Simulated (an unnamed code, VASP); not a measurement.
**Si2SnB3: VASP beside the unnamed code**

```
CELL_PARAMETERS angstrom
3.40708 -4.13177 0.00000
3.40708 4.13177 0.00000
0.00000 0.00000 5.92072
ATOMIC_POSITIONS crystal
Si 0.00000 0.50000 0.31301
Si 0.00000 0.50000 0.72027
Si 0.50000 0.00000 0.31301
Si 0.50000 0.00000 0.72027
Sn 0.00000 0.00000 0.95685
Sn 0.00000 0.00000 0.46142
B 0.60846 0.39154 0.24732
B 0.60620 0.39380 0.75709
B 0.39154 0.60846 0.24732
B 0.39380 0.60620 0.75709
B 0.50000 0.50000 0.50212
B 0.50000 0.50000 0.00344
```

Change from the starting cell: the structure that the rattled cell fell into.

Alike in both runs: functional PBE; k mesh 6 × 6 × 6; occupations gaussian, width 0.1 eV; no spin polarisation.

The unnamed code relaxed the structure, and its values are those at the end. VASP's run is a single point on that final structure, the one shown.

|  | VASP | unnamed code |
| --- | --- | --- |
| version | VASP 6.6.1 | unnamed code |
| potentials or method | VASP PAW PBE potentials, release 64 (Si, Sn_d, B) | scalar-relativistic, plane waves, PAW |
| plane-wave cutoff (eV) | 520 | 420 |
| valence electrons in the cell | 62 | 62 |

|  | VASP | unnamed code | unnamed code less VASP |
| --- | --- | --- | --- |
| gap on the k mesh at the Fermi level (eV) | none | none | - |
| pressure (GPa) | 0.0 | 0.0 | +0.04 |

A gap of «none» marks a metal or a gap that the smearing closes. With one functional, cell and mesh, what is left measures potentials, basis and numerics.

Run times:

|  | VASP | unnamed code |
| --- | --- | --- |
| wall time | not given | 5.3 min |
| run on | 1 core | 1 thread |
| processor | Intel Xeon Platinum 8559C (Emerald Rapids) | Intel Xeon at 2.5 GHz (Skylake/Cascade Lake) |
| launch command | `mpirun -np 1 vasp_std > vasp.out` | `dft run input.yaml --threads 1 --pin off --max-ram 2560MiB --backend cpu --events-out ev --progress --plain --runs-dir out` |

Each time is that of a single run on a shared host, so it is rough. The unnamed code's time covers its whole relaxation, of 5 steps. The unnamed code was a development build. These times show the scale of the cost.
